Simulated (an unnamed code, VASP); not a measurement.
**Pd: VASP beside the unnamed code**

The input INCAR:

```
  PREC = Accurate
  ENCUT = 520
  EDIFF = 1E-7
  ISMEAR = 0
  SIGMA = 0.1
  LREAL = False
  LASPH = True
  NELM = 60
  ALGO = Fast
  ISIF = 2
  LWAVE = False
  LCHARG = True
  GGA = PE
  LELF = True
  LVHAR = True
  NBANDS = 28
```

Contents of KPOINTS:

```
Automatic mesh
0
Gamma
  24 24 6
```

The input POSCAR:

```
Pd
1.0
    2.6129289528      0.0000000000      0.0000000000
   -1.3064644764      2.2628628514      0.0000000000
    0.0000000000      0.0000000000      8.6279730856
Pd
4
Direct
    0.0000000000      0.0000000000      0.0000000000
    0.3333333333      0.6666666667      0.2500000000
    0.0000000000      0.0000000000      0.5000000000
    0.6666666667      0.3333333333      0.7500000000
```

Input for the unnamed code:

```yaml
crystal:
  lattice:
    - [2.6129289528, 0.0, 0.0]
    - [-1.3064644764, 2.2628628514, 0.0]
    - [0.0, 0.0, 8.6279730856]
  atoms:
    - { symbol: Pd, position: [0.0, 0.0, 0.0] }
    - { symbol: Pd, position: [0.3333333333, 0.6666666667, 0.25] }
    - { symbol: Pd, position: [0.0, 0.0, 0.5] }
    - { symbol: Pd, position: [0.6666666667, 0.3333333333, 0.75] }
basis:
  ecutwfc: 420
kpoints:
  mp_grid: { grid: [24, 24, 6] }
hamiltonian:
  xc: pbe
scf:
  occupations: { method: gaussian, width: 0.1 }
output:
  forces: true
  stress: true
  eigenvalues: true
```

Change from the starting cell: equal strain along all axes, cell held, atoms relaxed: -6.0 %.

Alike in both runs: task single point; functional PBE; k mesh 24 × 24 × 6; occupations gaussian, width 0.1 eV; no spin polarisation.

```csv
,VASP,unnamed code
version,VASP 6.6.1,unnamed code
potentials or method,"VASP PAW PBE potentials, release 64 (Pd)","scalar-relativistic, plane waves, PAW"
plane-wave cutoff (eV),520,420
valence electrons in the cell,40,72
```

VASP gave:

* gap on the k mesh at the Fermi level (eV): none
* pressure (GPa): 50.9
* traceless stress, the component that is largest in VASP (GPa): -0.52

Question: Estimate the unnamed code's values.

Answer: gap on the k mesh at the Fermi level (eV): none; pressure (GPa): 51.4; traceless stress, the component that is largest in VASP (GPa): -0.52.

A gap of «none» marks a metal or a gap that the smearing closes. Both programs put the cell under a high pressure, so it lies far from rest at this level. VASP's potentials hold 40 valence electrons a cell and the unnamed code's 72, so a difference there can come from the potentials and not from the codes.

Time and hardware:

|  | VASP | unnamed code |
| --- | --- | --- |
| wall time | not given | 23 s |
| run on | 1 core | 1 thread |
| processor | Intel Xeon Platinum 8175M (Skylake/Cascade Lake) | Arm Neoverse V1 |
| launch command | `mpirun -np 1 vasp_std > vasp.out` | `dft run input.yaml --threads 1 --pin off --max-ram 2560MiB --backend cpu --events-out ev --progress --plain --runs-dir out` |

Each time is that of a single run on a host shared with other jobs, which can slow it. A run may also have computed things that aren't shown. The unnamed code was a development build. These times show the scale of the cost.
